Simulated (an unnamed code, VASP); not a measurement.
## LiCaF3: VASP beside the unnamed code

Contents of INCAR:

```
SYSTEM = LiCaF3
  PREC = Accurate
  ENCUT = 600
  EDIFF = 1E-7
  ISMEAR = 0
  SIGMA = 0.02
  LREAL = .FALSE.
  LASPH = .TRUE.
  NELM = 100
  ALGO = Normal
  ISIF = 3
  LWAVE = .FALSE.
  LCHARG = .FALSE.
  GGA = PE
  IBRION = 2
  NSW = 100
  EDIFFG = -0.01
```

KPOINTS

```
Automatic mesh
0
G
  4 4 6
  0 0 0
```

Contents of POSCAR:

```
LiCaF3
1.0
    5.4014987195      0.0000000000      0.0000000000
    0.0000000000      5.4014987195      0.0000000000
    0.0000000000      0.0000000000      3.8045421465
Li Ca F
2 2 6
Direct
    0.5000000000      0.5000000000      0.0000000000
    0.0000000000      0.0000000000      0.0000000000
    0.0000000000      0.5000000000      0.5000000000
    0.5000000000      0.0000000000      0.5000000000
    0.8226342725      0.3226342725      0.0000000000
    0.6773657275      0.8226342725      0.0000000000
    0.5000000000      0.5000000000      0.5000000000
    0.1773657275      0.6773657275      0.0000000000
    0.3226342725      0.1773657275      0.0000000000
    0.0000000000      0.0000000000      0.5000000000
```

Input for the unnamed code:

```yaml
crystal:
  lattice:
    - [5.4014987195, 0.0, 0.0]
    - [0.0, 5.4014987195, 0.0]
    - [0.0, 0.0, 3.8045421465]
  atoms:
    - { symbol: Li, position: [0.5, 0.5, 0.0] }
    - { symbol: Li, position: [0.0, 0.0, 0.0] }
    - { symbol: Ca, position: [0.0, 0.5, 0.5] }
    - { symbol: Ca, position: [0.5, 0.0, 0.5] }
    - { symbol: F, position: [0.8226342725, 0.3226342725, 0.0] }
    - { symbol: F, position: [0.6773657275, 0.8226342725, 0.0] }
    - { symbol: F, position: [0.5, 0.5, 0.5] }
    - { symbol: F, position: [0.1773657275, 0.6773657275, 0.0] }
    - { symbol: F, position: [0.3226342725, 0.1773657275, 0.0] }
    - { symbol: F, position: [0.0, 0.0, 0.5] }
basis:
  ecutwfc: 420
kpoints:
  mp_grid: { grid: [4, 4, 6] }
hamiltonian:
  xc: pbe
scf:
  occupations: { method: gaussian, width: 0.02 }
output:
  forces: true
  stress: true
  eigenvalues: true
  write_density: true
  write_potential: true
  elf: true
  volumetric_format: npy
relax:
  adjacent_minimum: "off"
  f_tol: 0.01
  max_steps: 80
  cell: { stress_tol: 0.05 }
```

Alike in both runs: task relaxation of cell and atoms; functional PBE; k mesh 4 × 4 × 6; occupations gaussian, width 0.02 eV; no spin polarisation.

```csv
,VASP,unnamed code
version,VASP 6.6.1,unnamed code
potentials or method,"VASP PAW PBE potentials, release 64 (Li_sv, Ca_sv, F)","scalar-relativistic, plane waves, PAW"
plane-wave cutoff (eV),600,420
valence electrons in the cell,68,68
```

```csv
,VASP,unnamed code,unnamed code less VASP
"gap on the k mesh at the Fermi level, each at its own relaxed structure (eV)",6.78,6.78,-0.001
relaxed volume (Å³/atom),11.04,11.10,+0.062
relaxed length of the cell vector where the two differ most in proportion (Å),5.384,5.404,+0.0196
```

Noted on VASP's run: the cutoff is under 1.25 times that of the potentials, so the pressure is a little rough.

Run times:

|  | VASP | unnamed code |
| --- | --- | --- |
| wall time | not given | 61 s |
| run on | 1 core | 1 thread |
| processor | virtual AMD Turin | Intel Xeon at 2.5 GHz (Skylake/Cascade Lake) |
| launch command | `mpirun -np 1 vasp_std > vasp.out` | `dft run input.yaml --threads 1 --pin off --max-ram 2560MiB --backend cpu --events-out ev --progress --plain --runs-dir out` |

Each time is that of a single run on a shared host, so it is rough. The unnamed code's time covers its whole relaxation, of 4 steps. The unnamed code was a development build.
